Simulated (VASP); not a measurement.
# BSbH2 in VASP: further runs

The runs below take BSbH2 through single point, with PBE+D3(BJ).

All numbers are computed with VASP 6.6.1; they aren't measurements. Logs are shortened: lines on timing, memory, paths and dates and some standing lists are left out, and cuts for length are marked.

### Step 1. The cell of the first run

The cell holds a slab with vacuum, 4 atoms: a = 3.732 Å, b = 3.732 Å, c = 32.000 Å, α = 90.00°, β = 90.00°, γ = 120.00°.

### Step 2. Single point, PBE+D3(BJ)

INCAR reads:

```
PREC     = Accurate       # precision mode
ENCUT    = 420            # plane-wave cutoff, eV
EDIFF    = 1E-6           # SCF threshold, eV
ISMEAR   = 0              # smearing method
SIGMA    = 0.02           # smearing width, eV
LREAL    = False          # projectors in reciprocal space
LASPH    = True           # aspherical terms in the spheres
NELM     = 120            # most SCF steps
ALGO     = Normal         # electronic algorithm
ISIF     = 2              # what is computed and relaxed
LWAVE    = False          # write WAVECAR
LCHARG   = True           # write CHGCAR
LDIPOL   = True         
IDIPOL   = 3            
DIPOL    = 0.5 0.5 0.496
GGA      = PE             # functional
IVDW     = 12             # dispersion correction
LELF     = True           # ELF
LVHAR    = True         
LVACPOTAV= True         
NBANDS   = 18             # bands
GGA_COMPAT= False        
NELMDL   = -8
```

KPOINTS reads:

```
regular mesh
0
Gamma
  9 9 1
```

POSCAR reads:

```
BSbH2
1.0
    3.7315640658      0.0000000000      0.0000000000
   -1.8657820329      3.2316292768      0.0000000000
    0.0000000000      0.0000000000     32.0000000000
B Sb H
1 1 2
Direct
    0.3333333333      0.6666666667      0.5095889942
    0.6666666667      0.3333333333      0.4897353993
    0.3333333333      0.6666666667      0.5473181306
    0.6666666667      0.3333333333      0.4361699760
```

Potentials or basis: VASP PAW PBE potentials, release 64 (B, Sb_d_GW, H).

The run is started by

```
$ cat potpaw_PBE.64/B/POTCAR potpaw_PBE.64/Sb_d_GW/POTCAR potpaw_PBE.64/H/POTCAR > POTCAR
$ mpirun -np 1 vasp_std > vasp.out
```

OUTCAR:

```text
PREC = Accurate
   ENCUT = 420
   EDIFF = 1E-6
   ISMEAR = 0
   LREAL = False
   LASPH = True
   NELM = 120
   ISIF = 2
   GGA = PE
   IVDW = 12
   NELMDL = -8
 IVDW          = 12

 ion  position               nearest neighbor table
   1  0.333  0.667  0.510-   3 1.21   2 2.25   2 2.25   2 2.25
   2  0.667  0.333  0.490-   4 1.71   1 2.25   1 2.25   1 2.25
   3  0.333  0.667  0.547-   1 1.21
   4  0.667  0.333  0.436-   2 1.71

  LATTYP: Found a hexagonal cell.
 ALAT       =     3.7315640658
 C/A-ratio  =     8.5754925912

  Lattice vectors:

 A1 = (   3.7315640658,   0.0000000000,   0.0000000000)
 A2 = (  -1.8657820329,   3.2316292768,   0.0000000000)
 A3 = (   0.0000000000,   0.0000000000,  32.0000000000)

Analysis of symmetry for initial positions (statically):
=====================================================================
 Subroutine PRICEL returns:
 Original cell was already a primitive cell.

 Routine SETGRP: Setting up the symmetry group for a
 hexagonal supercell.

 Subroutine GETGRP returns: Found  6 space group operations
 (whereof  6 operations were pure point group operations)
 out of a pool of 24 trial point group operations.

The static configuration has the point symmetry C_3v.

Analysis of symmetry for dynamics (positions and initial velocities):
=====================================================================
 Subroutine PRICEL returns:
 Original cell was already a primitive cell.

 Routine SETGRP: Setting up the symmetry group for a
 hexagonal supercell.

 Subroutine GETGRP returns: Found  6 space group operations
 (whereof  6 operations were pure point group operations)
 out of a pool of 24 trial point group operations.

The dynamic configuration has the point symmetry C_3v.

 Subroutine INISYM returns: Found  6 space group operations
 (whereof  6 operations are pure point group operations),
 and found     1 'primitive' translations

----------------------------------------------------------------------------------------

                                     Primitive cell

  volume of cell :     385.8890

  direct lattice vectors                    reciprocal lattice vectors
     3.731564066  0.000000000  0.000000000     0.267984143  0.154720717  0.000000000
    -1.865782033  3.231629277  0.000000000     0.000000000  0.309441435  0.000000000
     0.000000000  0.000000000 32.000000000     0.000000000  0.000000000  0.031250000

  length of vectors
[... 76 lines left out ...]
   NSW    =      0    number of steps for IOM
   IBRION =     -1    ionic relax: 0-MD 1-quasi-New 2-CG
   NFREE  =      0    steps in history (QN), initial steepest desc. (CG)
   ISIF   =      2    stress and relaxation
   ISYM   =      2    0-nonsym 1-usesym 2-fastsym
   POTIM  = 0.5000    time-step for ionic-motion
   TEBEG  =    0.0;   TEEND  =   0.0 temperature during run
   PSTRESS=    0.0 pullay stress
   NELECT =      20.0000    total number of electrons
   NUPDOWN=      -1.0000    fix difference up-down
   EMIN   =  10.00;   EMAX   =-10.00  energy-range for DOS
   EFERMI =   0.00;   METHOD = LEGACY
   ISMEAR =     0;   SIGMA  =   0.02  broadening in eV -4-tet -1-fermi 0-gaus
   EFERMI_NEDOS =   21; number of points for ismear=-14 and -15
   IALGO  =     38    algorithm
   IMIX   =      4    mixing-type and parameters
     AMIX     =   0.40;   BMIX     =  1.00
     AMIX_MAG =   1.60;   BMIX_MAG =  1.00
  volume/ion in A,a.u.               =      96.47       651.03
  Fermi-wavevector in a.u.,A,eV,Ry     =   0.610376  1.153443  5.068969  0.372559
  Thomas-Fermi vector in A             =   1.665914
   LORBIT       =      0    0 simple, 1 ext, 2 COOP (PROOUT), +10 PAW based schemes
   GGA     = PE    functional components
   LHFCALC =     F    Hartree Fock is set to
   AEXX    =    0.0000 exact exchange contribution
   IVDW    =    12    specifies the selected vdW correction
   LEPSILON=     F    determine dielectric tensor
   LRPA    =     F    only Hartree local field effects (RPA)
 non-spin polarized calculation
 Gauss-broadening in eV      SIGMA  =   0.02
  energy-cutoff  :      420.00
  volume of cell :      385.89
 maximum number of plane-waves:      7571
 NGX is ok and might be reduce to    28
   NGX = 13   NGY = 13   NGZ =107

 number of electron      20.0000008 magnetization

 dipolmoment           0.000000      0.000000      0.022384 electrons x Angstroem

 Free energy of the ion-electron system (eV)
  ---------------------------------------------------
  ext. energy  EPLUGINS =         0.00000000
  ---------------------------------------------------
  free energy    TOTEN  =       -16.93698491 eV

  energy without entropy =      -16.93698491  energy(sigma->0) =      -16.93698491

 E-fermi :  -3.6453     XC(G=0):  -1.6227

 val. band max:       -3.7853860701   @ k =   0.0000   0.0000   0.0000
 cond. band min:      -1.0988782492   @ k =   0.0000   0.0000   0.0000
 fundamental gap:      2.6865078209
 Fermi energy:        -3.6453114512

 k-point     1 :       0.0000    0.0000    0.0000
  band No.  band energies     occupation
      1     -32.3328      2.00000
      2     -32.2595      2.00000
      3     -32.2595      2.00000
      4     -32.2158      2.00000
      5     -32.2158      2.00000
      6     -15.5498      2.00000
[... 229 lines left out ...]
      5     -32.1973      2.00000
      6     -12.9095      2.00000
[... 10 lines left out ...]
     17       4.9017      0.00000
     18       4.9923      0.00000

------------------------ aborting loop because EDIFF is reached ----------------------------------------

 Edisp (eV)   -0.38691

 E8    (eV) :    -0.1613

  FORCE on cell =-STRESS in cart. coord.  units (eV):
  Direction    XX          YY          ZZ          XY          YZ          ZX
  --------------------------------------------------------------------------------------
  -------------------------------------------------------------------------------------
  Total      -0.10614    -0.10614    -0.04492     0.00000     0.00000     0.00000
  in kB      -0.44069    -0.44069    -0.18649     0.00000     0.00000     0.00000
  external pressure =       -0.36 kB  Pullay stress =        0.00 kB

 VOLUME and BASIS-vectors are now :
 -----------------------------------------------------------------------------
  energy-cutoff  :      420.00
  volume of cell :      385.89
      direct lattice vectors                 reciprocal lattice vectors
     3.731564066  0.000000000  0.000000000     0.267984143  0.154720717  0.000000000
    -1.865782033  3.231629277  0.000000000     0.000000000  0.309441435  0.000000000
     0.000000000  0.000000000 32.000000000     0.000000000  0.000000000  0.031250000

 POSITION                                       TOTAL-FORCE (eV/Angst)
 -----------------------------------------------------------------------------------
     -0.00000      2.15442     16.30685         0.000000     -0.000000     -0.000673
      1.86578      1.07721     15.67153        -0.000000      0.000000      0.020894
     -0.00000      2.15442     17.51418        -0.000000      0.000000      0.012391
      1.86578      1.07721     13.95744        -0.000000      0.000000     -0.032612
 -----------------------------------------------------------------------------------
    total drift:                               -0.000000     -0.000000     -0.000293

  FREE ENERGIE OF THE ION-ELECTRON SYSTEM (eV)
  ---------------------------------------------------
  free  energy   TOTEN  =       -17.3238907793 eV

  energy  without entropy=      -17.3238907793  energy(sigma->0) =      -17.32389078

 vacuum level on the upper side and lower side of the slab         1.181         0.844
```

stdout:

```text
POSCAR found type information on POSCAR B SbH
 POSCAR found :  3 types and       4 ions
 scaLAPACK will be used
 LDA part: xc-table for (Slater+PW92), standard interpolation
 POSCAR, INCAR and KPOINTS ok, starting setup
 FFT: planning ... GRIDC
 FFT: planning ... GRID_SOFT
 FFT: planning ... GRID
 WAVECAR not read
 entering main loop
 -----------------------------------------------------------------------------
|                                                                             |
|           W    W    AA    RRRRR   N    N  II  N    N   GGGG   !!!           |
|           W    W   A  A   R    R  NN   N  II  NN   N  G    G  !!!           |
|           W    W  A    A  R    R  N N  N  II  N N  N  G       !!!           |
|           W WW W  AAAAAA  RRRRR   N  N N  II  N  N N  G  GGG   !            |
|           WW  WW  A    A  R   R   N   NN  II  N   NN  G    G                |
|           W    W  A    A  R    R  N    N  II  N    N   GGGG   !!!           |
|                                                                             |
|     Did not find any points to average over, which means that no vacuum     |
|     field-free region was found. Please increase the size of  your cell     |
|     in the dimension of the dipole correction to obtain accurate            |
|     workfunction values.                                                    |
|                                                                             |
 -----------------------------------------------------------------------------
```

Run time: 2 min. Hardware: 1 thread of AMD EPYC 7R13 (Zen 3), shared host; peak memory 0.45 GiB.

What came out:

```
Free energy                : -17.3239 eV
Largest force              : 0.033 eV/Å
Band gap on the k mesh     : 2.69 eV
Dispersion energy per atom : -0.097 eV
```

Forces on the atoms (eV/Å):
```
B    0.000  0.000 -0.001
Sb   0.000  0.000  0.021
H    0.000  0.000  0.012
H    0.000  0.000 -0.033
```

Levels at points of the mesh, in eV from the valence-band top:
```tsv
k point	band 6	band 7	band 8	band 9	band 10	band 11	band 12	band 13	band 14	band 15
(0.00, 0.00, 0.00)	-11.76	-6.37	-2.51	0.00	0.00	2.69	3.73	4.42	4.73	4.73
```

Caveat: spin-orbit coupling is left out, which moves the levels of the heavy elements.

### Step 3. Single point, PBE+D3(BJ) (biaxial strain -0.040, then relaxed in part)

INCAR reads:

```
ALGO = Normal
DIPOL = 0.5 0.5 0.496
EDIFF = 1E-6
ENCUT = 420
GGA = PE
GGA_COMPAT = False
IDIPOL = 3
ISIF = 2
ISMEAR = 0
IVDW = 12
LASPH = True
LCHARG = False
LDIPOL = True
LREAL = False
LWAVE = False
NBANDS = 18
NELM = 120
NELMDL = -8
PREC = Accurate
SIGMA = 0.02
```

KPOINTS reads:

```
k-points
0
Gamma
  9 9 1
```

POSCAR reads:

```
BSbH2
1.0
    3.5823657329      0.0000000000      0.0000000000
   -1.7911828664      3.1024197303      0.0000000000
    0.0000000000      0.0000000000     32.0000000000
B Sb H
1 1 2
Direct
    0.3333333333      0.6666666667      0.5103900618
    0.6666666667      0.3333333333      0.4889870531
    0.3333333333      0.6666666667      0.5480459047
    0.6666666667      0.3333333333      0.4353894805
```

Potentials or basis: VASP PAW PBE potentials, release 64 (B, Sb_d_GW, H).

The run is started by

```
$ cat potpaw_PBE.64/B/POTCAR potpaw_PBE.64/Sb_d_GW/POTCAR potpaw_PBE.64/H/POTCAR > POTCAR
$ mpirun -np 1 vasp_std > vasp.out
```

It took 2.9 min on 1 thread of AMD EPYC 7R43 (Zen 3), shared host; peak memory 0.34 GiB.

The run converged. Its results:

```
Free energy                : -17.2088 eV
Largest force              : 0.011 eV/Å
Band gap on the k mesh     : 2.76 eV (least direct gap 3.05 eV)
Dispersion energy per atom : -0.105 eV
```

Forces on the atoms (eV/Å):
```
B    0.000  0.000 -0.004
Sb   0.000  0.000  0.001
H    0.000  0.000  0.011
H    0.000  0.000 -0.008
```

Levels at points of the mesh, in eV from the valence-band top:
```tsv
k point	band 6	band 7	band 8	band 9	band 10	band 11	band 12	band 13	band 14	band 15
(0.00, 0.00, 0.00)	-12.58	-6.97	-3.09	0.00	0.00	3.05	3.43	4.08	4.30	4.65
```

Caveat: the cell differs from its parent crystal (biaxial strain -0.040, then relaxed in part); spin-orbit coupling is left out, which moves the levels of the heavy elements.

### Step 4. Single point, PBE+D3(BJ) (biaxial strain +0.070, then relaxed in part)

INCAR reads:

```
SYSTEM = BSbH2
  PREC = Accurate
  ENCUT = 420
  EDIFF = 1E-6
  ISMEAR = 0
  SIGMA = 0.02
  LREAL = .FALSE.
  LASPH = .TRUE.
  NELM = 120
  ALGO = Normal
  ISIF = 2
  LWAVE = .FALSE.
  LCHARG = .FALSE.
  LDIPOL = .TRUE.
  IDIPOL = 3
  DIPOL = 0.5 0.5 0.496
  GGA = PE
  IVDW = 12
  NBANDS = 18
  GGA_COMPAT = .FALSE.
  NELMDL = -8
```

KPOINTS reads:

```
Automatic mesh
0
G
  9 9 1
  0 0 0
```

POSCAR reads:

```
BSbH2
1.0
    3.9928451398      0.0000000000      0.0000000000
   -1.9964225699      3.4579053244      0.0000000000
    0.0000000000      0.0000000000     32.0000000000
B Sb H
1 1 2
Direct
    0.3333333333      0.6666666667      0.5087649752
    0.6666666667      0.3333333333      0.4905897145
    0.3333333333      0.6666666667      0.5464819681
    0.6666666667      0.3333333333      0.4369758423
```

The run is started by

```
$ cat potpaw_PBE.64/B/POTCAR potpaw_PBE.64/Sb_d_GW/POTCAR potpaw_PBE.64/H/POTCAR > POTCAR
$ mpirun -np 1 vasp_std > vasp.out
```

Run time: 2.3 min. Hardware: 1 thread of AMD EPYC 7R43 (Zen 3), shared host; peak memory 0.44 GiB.

The run converged. Its results:

```
Free energy                : -17.0636 eV
Largest force              : 0.019 eV/Å
Band gap on the k mesh     : 1.63 eV
Dispersion energy per atom : -0.085 eV
```

Forces on the atoms (eV/Å):
```
B    0.000  0.000 -0.016
Sb   0.000  0.000  0.006
H    0.000  0.000  0.019
H    0.000  0.000 -0.009
```

Levels at points of the mesh, in eV from the valence-band top:
```tsv
k point	band 6	band 7	band 8	band 9	band 10	band 11	band 12	band 13	band 14	band 15
(0.00, 0.00, 0.00)	-10.67	-5.70	-1.95	0.00	0.00	1.63	4.29	4.40	4.40	4.74
```

Caveat: the cell differs from its parent crystal (biaxial strain +0.070, then relaxed in part); spin-orbit coupling is left out, which moves the levels of the heavy elements.

### Step 5. Summary

```tsv
cell	gap on the mesh (eV)	largest force (eV/Å)
a = 3.732, b = 3.732, c = 32.000 Å, angles 90.0, 90.0, 120.0°, 4 atoms, atomic positions A	2.69	0.03
a = 3.582, b = 3.582, c = 32.000 Å, angles 90.0, 90.0, 120.0°, 4 atoms, atomic positions B	2.76	0.01
a = 3.993, b = 3.993, c = 32.000 Å, angles 90.0, 90.0, 120.0°, 4 atoms, atomic positions C	1.63	0.02
```

Alike in all rows: task single point; level PBE+D3(BJ); potentials or basis VASP PAW PBE potentials, release 64 (B, Sb_d_GW, H); no spin polarisation; k mesh 9 × 9 × 1; cutoff (eV) 420; smearing gaussian 0.02 eV.

Caveats: spin-orbit coupling is left out, which moves the levels of the heavy elements.

Total energies depend on the potentials used, so only differences within one code and one set of settings carry meaning.
